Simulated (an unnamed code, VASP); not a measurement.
Two plane-wave programs on BaICl

The input INCAR:

```
SYSTEM = BaICl
PREC = Accurate ; ENCUT = 400
EDIFF = 1E-6 ; ISMEAR = 0
SIGMA = 0.01 ; LREAL = .FALSE.
LASPH = .TRUE. ; NELM = 200
ALGO = Normal ; ISIF = 2
LWAVE = .FALSE. ; LCHARG = .FALSE.
MAGMOM = 0 0 0 0 0 0 0 0 0 ; LORBIT = 11
LSORBIT = .TRUE. ; GGA_COMPAT = .FALSE.
LORBMOM = .TRUE. ; LDIPOL = .TRUE.
IDIPOL = 3 ; DIPOL = 0.5 0.5 0.279
GGA = PE ; NBANDS = 37
NELMDL = -8
```

The input KPOINTS:

```
Automatic mesh
0
G
  6 6 1
  0 0 0
```

POSCAR

```
BaICl
1.0
    4.6770661413      0.0000000000      0.0000000000
   -2.3385330706      4.0504580936      0.0000000000
    0.0000000000      0.0000000000     32.2204035208
Ba Cl I
1 1 1
Direct
    0.3333333333      0.6666666667      0.2854972518
    0.6666666667      0.3333333333      0.3341754303
    0.6666666667      0.3333333333      0.2183056500
```

Input for the unnamed code:

```yaml
crystal:
  lattice:
    - [4.6770661413, 0.0, 0.0]
    - [-2.3385330706, 4.0504580936, 0.0]
    - [0.0, 0.0, 32.2204035208]
  atoms:
    - { symbol: Ba, position: [0.3333333333, 0.6666666667, 0.2854972518] }
    - { symbol: Cl, position: [0.6666666667, 0.3333333333, 0.3341754303] }
    - { symbol: I, position: [0.6666666667, 0.3333333333, 0.21830565] }
  periodic: [true, true, false]
kpoints:
  mp_grid: { grid: [6, 6, 1] }
  band_path:
    path:
      - [0.0, 0.0, 0.0]
      - [0.5, 0.0, 0.0]
      - [0.3333333333, 0.3333333333, 0.0]
      - [0.0, 0.5, 0.0]
      - [0.4, 0.0, 0.0]
    npoints: 1
hamiltonian:
  xc: pbe
scf:
  occupations: { method: fixed }
  n_extra_bands: 8
magnetization:
  noncollinear: true
  spin_orbit: true
output:
  forces: true
  stress: true
  eigenvalues: true
```

Alike in both runs: task single point; functional PBE; k mesh 6 × 6 × 1; non-collinear spin, spin-orbit coupling.

```csv
,VASP,unnamed code
version,VASP 6.6.1,unnamed code
potentials or method,"VASP PAW PBE potentials, release 64 (Ba_sv, Cl, I)","plane waves, PAW"
plane-wave cutoff (eV),400,420
occupations,"gaussian, width 0.01 eV",fixed
valence electrons in the cell,24,34
```

```tsv
	VASP	unnamed code	unnamed code less VASP
rms of the force components (eV/Å)	0.033	0.007	-0.0260
net moment per atom (μB)	0.00	0.00	0.000
```

Atom by atom the forces differ by 0.029 eV/Å (rms over components). VASP's potentials hold 24 valence electrons a cell and the unnamed code's 34, so a difference there can come from the potentials and not from the codes.

Time and hardware:

- unnamed code: 26 s of wall time on 4 threads of an Arm Neoverse V2, started by `dft run input.yaml --threads 4 --pin off --max-ram 5529MiB --backend cpu --events-out ev --progress --plain --runs-dir out`.

Each time is that of a single run on a shared host, so it is rough. A run may also have computed things that aren't shown. The unnamed code was a development build.
